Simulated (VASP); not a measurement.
Wanted: the native input for a VASP 6.6.1 run.

```
Task                   : electric field gradients
Functional             : PBEsol
Potentials or basis    : VASP PAW PBE potentials, release 64 (Fe)
Cutoff                 : 520 eV
k mesh                 : 20 × 20 × 20
Occupations            : fermi-dirac, width 0.05 eV
Spin                   : collinear spin, ferromagnetic start
Starting moments       : [3.0] μB
Dipole correction      : no
Further INCAR settings : ALGO = Normal; EDIFF = 1e-08; NBANDS = 14
```

The structure of Fe lies in POSCAR:

```
Fe
1.0
   -1.4390000000      1.4390000000      1.4390000000
    1.4390000000     -1.4390000000      1.4390000000
    1.4390000000      1.4390000000     -1.4390000000
Fe
1
Direct
    0.0000000000      0.0000000000      0.0000000000
```

One way to write it, as run:

INCAR

```
SYSTEM = Fe
PREC = Accurate
ENCUT = 520
EDIFF = 1E-8
ISMEAR = -1
SIGMA = 0.05
LREAL = .FALSE.
LASPH = .TRUE.
NELM = 150
ALGO = Normal
ISIF = 2
LWAVE = .FALSE.
LCHARG = .FALSE.
ISPIN = 2
MAGMOM = 3
LORBIT = 11
LMAXMIX = 4
GGA = PS
LEFG = .TRUE.
NBANDS = 14
```

KPOINTS

```
regular mesh
0
G
  20 20 20
  0 0 0
```

Potentials or basis: VASP PAW PBE potentials, release 64 (Fe).

Run with:

```console
$ cat potpaw_PBE.64/Fe/POTCAR > POTCAR
$ mpirun -np 1 vasp_std > vasp.out
```

Results of the run:

| Quantity | Value |
| --- | --- |
| Pressure | -16.6 GPa |
| Net moment | 2.27 μB per cell |
| Site moments | Fe +2.27 μB |
| Largest electric field gradient by atom | under 0.05 V/Å² on every atom |
| Valence electrons inside the program's atomic spheres | Fe 7.18 |

Caveat: the cell stands under tension; the PAW data sets were made with another functional, which shifts forces and pressure a little.

Wall time 61 s on 1 thread of AMD EPYC 9R14 (Zen 4), on a shared host, peak memory 0.15 GiB.
